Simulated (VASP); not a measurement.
Wanted: the native input for a VASP 6.6.1 run.

```yaml
Task: single point
Functional: r2SCAN
Dispersion: rVV10
Potentials_or_basis: VASP PAW PBE potentials, release 64 (Al, N)
Cutoff: 660 eV
k_mesh: 10 × 10 × 10
Occupations: gaussian, width 0.02 eV
Spin: no spin polarisation
Dipole_correction: no
Further_INCAR_settings: ALGO = Normal; EDIFF = 1e-06; NBANDS = 11
```

AlN:

```
Al N
1.0
     0.00000    2.01660    2.01660
     2.01660    0.00000    2.01660
     2.01660    2.01660    0.00000
Al N
1 1
Direct
  0.50000 0.50000 0.50000
  0.00000 0.00000 0.00000
```

These files were run (other wordings do the same):

POSCAR

```
AlN
1.0
    0.0000000000      2.0166036794      2.0166036794
    2.0166036794      0.0000000000      2.0166036794
    2.0166036794      2.0166036794      0.0000000000
Al N
1 1
Direct
    0.5000000000      0.5000000000      0.5000000000
    0.0000000000      0.0000000000      0.0000000000
```

INCAR.step1

```
  ALGO = Normal
  EDIFF = 1E-5
  ENCUT = 660
  GGA = PE
  GGA_COMPAT = F
  ISMEAR = 0
  LASPH = T
  LCHARG = F
  LREAL = F
  LWAVE = T
  NBANDS = 11
  NELM = 120
  PREC = Accurate
  SIGMA = 0.02
```

INCAR.step2

```
  ALGO = Normal
  BPARAM = 11.95
  CPARAM = 0.0093
  EDIFF = 1E-6
  ENCUT = 660
  GGA_COMPAT = F
  ISIF = 2
  ISMEAR = 0
  ISTART = 1
  IVDW_NL = 2
  LASPH = T
  LCHARG = F
  LMIXTAU = T
  LREAL = F
  LUSE_VDW = T
  LWAVE = F
  METAGGA = R2SCAN
  NBANDS = 11
  NELM = 120
  PREC = Accurate
  SIGMA = 0.02
```

KPOINTS

```
k-points
0
Gamma
  10 10 10
```

Potentials or basis: VASP PAW PBE potentials, release 64 (Al, N).

The run is started by

```sh
$ cat potpaw_PBE.64/Al/POTCAR potpaw_PBE.64/N/POTCAR > POTCAR
$ cp INCAR.step1 INCAR
$ mpirun -np 1 vasp_std > vasp.out
$ cp INCAR.step2 INCAR
$ mpirun -np 1 vasp_std > vasp.out
```

Results of the run:

The pressure is -0.6 GPa and the band gap on the k mesh is 5.54 eV (least direct gap 6.61 eV).

Caveat: the PAW data sets were made with another functional, which shifts forces and pressure a little.

It took 54 s on 1 thread of Intel(R) Xeon(R) Platinum 8488C (Sapphire Rapids), with other jobs on the host, peak memory 0.21 GiB.
